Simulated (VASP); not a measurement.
A run of VASP 6.6.1:

The input INCAR:

```
SYSTEM = AcP
PREC = Accurate ; ENCUT = 500
EDIFF = 1E-6 ; ISMEAR = 0
SIGMA = 0.05 ; LREAL = .FALSE.
LASPH = .TRUE. ; NELM = 200
ALGO = Normal ; ISIF = 2
LWAVE = .FALSE. ; LCHARG = .FALSE.
GGA = PE ; NBANDS = 15
GGA_COMPAT = .FALSE. ; LMAXMIX = 6
```

Contents of KPOINTS:

```
regular mesh
0
G
  10 10 10
  0 0 0
```

The input POSCAR:

```
AcP
1.0
    3.7691371160      0.0000000000      0.0000000000
    0.0000000000      3.7691371160      0.0000000000
    0.0000000000      0.0000000000      3.7691371160
Ac P
1 1
Direct
    0.0000000000      0.0000000000      0.0000000000
    0.5000000000      0.5000000000      0.5000000000
```

Potentials or basis: VASP PAW PBE potentials, release 64 (Ac, P).

Run with:

```bash
$ cat potpaw_PBE.64/Ac/POTCAR potpaw_PBE.64/P/POTCAR > POTCAR
$ mpirun -np 1 vasp_std > vasp.out
```

Hardware: 1 thread of Intel Xeon 8259CL (shared host).

Estimate the wall time of this run.

It took 64 s on 1 thread of Intel Xeon 8259CL (shared host), peak memory 0.2 GiB. Counts: scf iterations 12, k points 56.
